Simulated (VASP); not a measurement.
# Ge (Fd-3m) in VASP: a series of runs, part 2 of 2

VASP 6.6.1. The steps go on from the part before.

## (4) Single point, PBE

Input file INCAR:

```
SYSTEM = Ge
PREC     = Accurate       ! precision mode
ENCUT    = 500            ! plane-wave cutoff, eV
EDIFF    = 1E-6           ! SCF threshold, eV
ISMEAR   = -1             ! smearing method
SIGMA    = 1.0            ! smearing width, eV
LREAL    = .FALSE.        ! projectors in reciprocal space
LASPH    = .TRUE.         ! aspherical terms in the spheres
NELM     = 120            ! most SCF steps
ALGO     = Normal         ! electronic algorithm
ISIF     = 2              ! what is computed and relaxed
LWAVE    = .FALSE.        ! write WAVECAR
LCHARG   = .FALSE.        ! write CHGCAR
GGA      = PE             ! functional
NBANDS   = 21             ! bands
GGA_COMPAT= .FALSE.
```

Input file KPOINTS:

```
Automatic mesh
0
G
  10 10 10
  0 0 0
```

Input file POSCAR:

```
Ge
1.0
    0.0000000000      2.8859759802      2.8859759802
    2.8859759802      0.0000000000      2.8859759802
    2.8859759802      2.8859759802      0.0000000000
Ge
2
Direct
    0.5000000000      0.5000000000      0.5000000000
    0.7500000000      0.7500000000      0.7500000000
```

Potentials or basis: VASP PAW PBE potentials, release 64 (Ge_d).

On the command line:

```sh
$ cat potpaw_PBE.64/Ge_d/POTCAR > POTCAR
$ mpirun -np 1 vasp_std > vasp.out
```

OUTCAR:

```text
SYSTEM = Ge
   PREC = Accurate
   ENCUT = 500
   EDIFF = 1E-6
   ISMEAR = -1
   LREAL = .FALSE.
   LASPH = .TRUE.
   NELM = 120
   ISIF = 2
   GGA = PE

 ion  position               nearest neighbor table
   1  0.500  0.500  0.500-   2 2.50   2 2.50   2 2.50   2 2.50
   2  0.750  0.750  0.750-   1 2.50   1 2.50   1 2.50   1 2.50

  LATTYP: Found a face centered cubic cell.
 ALAT       =     5.7719519604

  Lattice vectors:

 A1 = (   0.0000000000,   2.8859759802,   2.8859759802)
 A2 = (   2.8859759802,   0.0000000000,   2.8859759802)
 A3 = (   2.8859759802,   2.8859759802,   0.0000000000)

Analysis of symmetry for initial positions (statically):
=====================================================================
 Subroutine PRICEL returns:
 Original cell was already a primitive cell.

 Routine SETGRP: Setting up the symmetry group for a
 face centered cubic supercell.

 Subroutine GETGRP returns: Found 48 space group operations
 (whereof 24 operations were pure point group operations)
 out of a pool of 48 trial point group operations.

The static configuration has the point symmetry T_d .
 The point group associated with its full space group is O_h .

Analysis of symmetry for dynamics (positions and initial velocities):
=====================================================================
 Subroutine PRICEL returns:
 Original cell was already a primitive cell.

 Routine SETGRP: Setting up the symmetry group for a
 face centered cubic supercell.

 Subroutine GETGRP returns: Found 48 space group operations
 (whereof 24 operations were pure point group operations)
 out of a pool of 48 trial point group operations.

The dynamic configuration has the point symmetry T_d .
 The point group associated with its full space group is O_h .

 Subroutine INISYM returns: Found 48 space group operations
 (whereof 24 operations are pure point group operations),
 and found     1 'primitive' translations

----------------------------------------------------------------------------------------

                                     Primitive cell

  volume of cell :      48.0738

  direct lattice vectors                    reciprocal lattice vectors
     0.000000000  2.885975980  2.885975980    -0.173251615  0.173251615  0.173251615
     2.885975980  0.000000000  2.885975980     0.173251615 -0.173251615  0.173251615
     2.885975980  2.885975980  0.000000000     0.173251615  0.173251615 -0.173251615

  length of vectors
     4.081386372  4.081386372  4.081386372     0.300080600  0.300080600  0.300080600

  position of ions in fractional coordinates (direct lattice)
     0.500000000  0.500000000  0.500000000
     0.750000000  0.750000000  0.750000000

  ion indices of the primitive-cell ions
   primitive index   ion index
                 1           1
                 2           2

----------------------------------------------------------------------------------------

 KPOINTS: Automatic mesh

Automatic generation of k-mesh.
 Grid dimensions read from file:
 generate k-points for:   10   10   10

 Generating k-lattice:

  Cartesian coordinates                     Fractional coordinates (reciprocal lattice)
    -0.017325162  0.017325162  0.017325162     0.100000000  0.000000000  0.000000000
     0.017325162 -0.017325162  0.017325162     0.000000000  0.100000000  0.000000000
     0.017325162  0.017325162 -0.017325162     0.000000000  0.000000000  0.100000000

  Length of vectors
     0.030008060  0.030008060  0.030008060

  Shift w.r.t. Gamma in fractional coordinates (k-lattice)
     0.000000000  0.000000000  0.000000000

 Subroutine IBZKPT returns following result:
 ===========================================

 Found     47 irreducible k-points:

 Following reciprocal coordinates:
            Coordinates               Weight
  0.000000  0.000000  0.000000      1.000000
  0.100000  0.000000  0.000000      8.000000
  0.200000  0.000000  0.000000      8.000000
  0.300000  0.000000  0.000000      8.000000
  0.400000  0.000000  0.000000      8.000000
  0.500000  0.000000  0.000000      4.000000
[... 16 lines left out ...]
  0.300000  0.300000  0.000000      6.000000
  0.400000  0.300000  0.000000     24.000000
 [... further k-points ...]
   k-points           NKPTS =     47   k-points in BZ     NKDIM =     47   number of bands    NBANDS=     21
   number of dos      NEDOS =    301   number of ions     NIONS =      2
   total plane-waves  NPLWV =  27000
   dimension x,y,z NGX =    30 NGY =   30 NGZ =   30
   dimension x,y,z NGXF=    60 NGYF=   60 NGZF=   60
   ions per type =               2
   NGX,Y,Z   is equivalent  to a cutoff of  12.22, 12.22, 12.22 a.u.
   NGXF,Y,Z  is equivalent  to a cutoff of  24.44, 24.44, 24.44 a.u.
 SYSTEM =  Ge
   PREC   = accura    normal or accurate (medium, high low for compatibility)
   ISTART =      0    job   : 0-new  1-cont  2-samecut
   ICHARG =      2    charge: 1-file 2-atom 10-const
   ISPIN  =      1    spin polarized calculation?
   LNONCOLLINEAR =      F non collinear calculations
   LSORBIT =      F    spin-orbit coupling
   LASPH  =      T    aspherical Exc in radial PAW
   ENCUT  =  500.0 eV  36.75 Ry    6.06 a.u.   7.44  7.44  7.44*2*pi/ulx,y,z
   NELM   =    120;   NELMIN=  2; NELMDL= -5     # of ELM steps
   EDIFF  = 0.1E-05   stopping-criterion for ELM
   LREAL  =      F    real-space projection
   EDIFFG = 0.1E-04   stopping-criterion for IOM
   NSW    =      0    number of steps for IOM
   IBRION =     -1    ionic relax: 0-MD 1-quasi-New 2-CG
   NFREE  =      0    steps in history (QN), initial steepest desc. (CG)
   ISIF   =      2    stress and relaxation
   ISYM   =      2    0-nonsym 1-usesym 2-fastsym
   POTIM  = 0.5000    time-step for ionic-motion
   TEBEG  =    0.0;   TEEND  =   0.0 temperature during run
   PSTRESS=    0.0 pullay stress
   NELECT =      28.0000    total number of electrons
   NUPDOWN=      -1.0000    fix difference up-down
   EMIN   =  10.00;   EMAX   =-10.00  energy-range for DOS
   EFERMI =   0.00;   METHOD = LEGACY
   ISMEAR =    -1;   SIGMA  =   1.00  broadening in eV -4-tet -1-fermi 0-gaus
   EFERMI_NEDOS =   21; number of points for ismear=-14 and -15
   IALGO  =     38    algorithm
   IMIX   =      4    mixing-type and parameters
     AMIX     =   0.40;   BMIX     =  1.00
     AMIX_MAG =   1.60;   BMIX_MAG =  1.00
  volume/ion in A,a.u.               =      24.04       162.21
  Fermi-wavevector in a.u.,A,eV,Ry     =   1.367177  2.583590 25.431648  1.869173
  Thomas-Fermi vector in A             =   2.493253
   LORBIT       =      0    0 simple, 1 ext, 2 COOP (PROOUT), +10 PAW based schemes
   GGA     = PE    functional components
   LHFCALC =     F    Hartree Fock is set to
   AEXX    =    0.0000 exact exchange contribution
   IVDW    =     0    specifies the selected vdW correction
   LEPSILON=     F    determine dielectric tensor
   LRPA    =     F    only Hartree local field effects (RPA)
 non-spin polarized calculation
  energy-cutoff  :      500.00
  volume of cell :       48.07
 maximum number of plane-waves:      1243
 NGX is ok and might be reduce to    30

 number of electron      27.9999975 magnetization

 Free energy of the ion-electron system (eV)
  ---------------------------------------------------
  ext. energy  EPLUGINS =         0.00000000
  ---------------------------------------------------
  free energy    TOTEN  =       -10.03504389 eV

  energy without entropy =       -7.40382676  energy(sigma->0) =       -8.71943533

 E-fermi :   4.3331     XC(G=0):  -9.7094

 val. band max:        4.1297590835   @ k =   0.1000   0.0000   0.0000
 cond. band min:       4.3388139508   @ k =   0.0000   0.0000   0.0000
 fundamental gap:      0.2090548672
 Fermi energy:         4.3330507638

 k-point     1 :       0.0000    0.0000    0.0000
  band No.  band energies     occupation
      1     -20.3993      2.00000
      2     -20.3993      2.00000
      3     -20.3993      2.00000
      4     -20.3658      2.00000
      5     -20.3658      2.00000
      6     -20.1861      2.00000
[... 13 lines left out ...]
     20      13.7149      0.00017
     21      13.7149      0.00017
[... 529 lines left out ...]
 k-point    24 :       0.4000    0.3000    0.0000
  band No.  band energies     occupation
      1     -20.4281      2.00000
      2     -20.4235      2.00000
      3     -20.3836      2.00000
      4     -20.3125      2.00000
      5     -20.2946      2.00000
      6     -20.2759      2.00000
[... 13 lines left out ...]
     20      15.5768      0.00003
     21      15.8778      0.00002

 [... further k-points ...]

------------------------ aborting loop because EDIFF is reached ----------------------------------------

  FORCE on cell =-STRESS in cart. coord.  units (eV):
  Direction    XX          YY          ZZ          XY          YZ          ZX
  --------------------------------------------------------------------------------------
  -------------------------------------------------------------------------------------
  Total        1.4197676      1.4197676      1.4197676      0.0000000      0.0000000      0.0000000
  in kB       47.3172718     47.3172718     47.3172718      0.0000000      0.0000000      0.0000000
  external PRESSURE =      47.3172718 kB  Pullay stress =       0.0000000 kB

 VOLUME and BASIS-vectors are now :
 -----------------------------------------------------------------------------
  energy-cutoff  :      500.00
  volume of cell :       48.07
      direct lattice vectors                 reciprocal lattice vectors
     0.000000000  2.885975980  2.885975980    -0.173251615  0.173251615  0.173251615
     2.885975980  0.000000000  2.885975980     0.173251615 -0.173251615  0.173251615
     2.885975980  2.885975980  0.000000000     0.173251615  0.173251615 -0.173251615

 POSITION                                       TOTAL-FORCE (eV/Angst)
 -----------------------------------------------------------------------------------
      2.88598      2.88598      2.88598        -0.000000     -0.000000     -0.000000
      4.32896      4.32896      4.32896         0.000000      0.000000      0.000000
 -----------------------------------------------------------------------------------
    total drift:                                0.000000     -0.000000     -0.000000

  FREE ENERGIE OF THE ION-ELECTRON SYSTEM (eV)
  ---------------------------------------------------
  free  energy   TOTEN  =       -10.0350438930 eV

  energy  without entropy=       -7.4038267627  energy(sigma->0) =       -8.71943533
```

It took 73 s on 1 thread of Intel Xeon 8481C, shared host; peak memory 0.18 GiB.

Results:

```yaml
Free_energy: -10.0350 eV
Pressure: 4.7 GPa
Band_gap_on_the_k_mesh: zero (filled and empty bands touch)
```

Levels at points of the mesh, in eV from the Fermi level:
```
           k point  band 10  band 11  band 12  band 13  band 14  band 15  band 16  band 17  band 18  band 19
(0.00, 0.00, 0.00)   -24.51   -12.32    -0.51     0.01     0.01     0.01     2.57     2.57     2.57     6.26
(0.50, 0.00, 0.00)   -24.49   -10.37    -7.32    -1.30    -1.30     0.02     3.75     3.75     7.10    10.16
(0.50, 0.50, 0.00)   -24.47    -8.66    -8.66    -2.85    -2.85     0.85     0.85     9.05     9.05    11.01
```

Caveat: the cell stands under pressure; so wide a smearing shifts energies and pressures; semilocal functionals underestimate gaps, and a narrow one can read as zero.

## (5) The runs side by side

| smearing | gap on the mesh (eV) | pressure (GPa) |
| --- | --- | --- |
| methfessel-paxton 0.01 eV | none | -0.5 |
| methfessel-paxton 1 eV | none | -0.6 |
| fermi-dirac 1 eV | none | 4.7 |

Alike in all rows: task single point; level PBE; potentials or basis VASP PAW PBE potentials, release 64 (Ge_d); no spin polarisation; cell as given; k mesh 10 × 10 × 10; cutoff (eV) 500.

Caveats: semilocal functionals underestimate gaps, and a narrow one can read as zero; so wide a smearing shifts energies and pressures (at least some runs); the cell stands under pressure (at least some runs).

Absolute energies hang on the potentials; compare differences alone.

The gap in the log of VASP goes by the Fermi energy; the results here count the filled bands.